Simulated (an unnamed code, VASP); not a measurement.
One calculation of Hf4F, two programs

```xyz
5
Lattice="3.2048 0.0000 0.0000 -1.6024 2.7755 0.0000 0.0000 0.0000 24.5281" Properties=species:S:1:pos:R:3 pbc="T T T"
Hf    1.6024    0.9252    4.0000
Hf    0.0000    1.8503    6.5338
Hf    1.6024    0.9252    9.1563
Hf    0.0000    1.8503   11.5281
F     0.5341    1.5419   15.5981
```

Alike in both runs: task single point; functional PBE; k mesh 9 × 9 × 1; occupations gaussian, width 0.1 eV; no spin polarisation.

```csv
,VASP,unnamed code
version,VASP 6.6.1,unnamed code
potentials or method,"VASP PAW PBE potentials, release 64 (Hf_pv, F)","scalar-relativistic, plane waves, PAW"
plane-wave cutoff (eV),640,420
valence electrons in the cell,47,111
```

```csv
,VASP,unnamed code,unnamed code less VASP
gap on the k mesh at the Fermi level (eV),none,none,-
rms of the force components (eV/Å),0.332,0.329,-0.0024
"work function, face that differs most (eV)",11.15,11.14,-0.003
```

Atom by atom the forces differ by 0.018 eV/Å (rms over components). A gap of «none» marks a metal or a gap that the smearing closes. VASP's potentials hold 47 valence electrons a cell and the unnamed code's 111, so a difference there can come from the potentials and not from the codes. The unnamed code's warnings: vacuum density over bound.

Neither program's run includes spin-orbit coupling.

Time and hardware:

|  | VASP | unnamed code |
| --- | --- | --- |
| wall time | not given | 60 s |
| run on | 4 cores (one MPI rank each) | 1 thread |
| processor | Intel Xeon Platinum 8259CL (Skylake/Cascade Lake) | Arm Neoverse V2 |
| launch command | `mpirun -np 4 vasp_std > vasp.out` | `dft run input.yaml --threads 1 --pin off --max-ram 3072MiB --backend cpu --events-out ev --progress --plain --runs-dir out` |

Each run was timed once on a shared host, so it is rough. A time includes anything else that the run computed. The unnamed code was a development build.
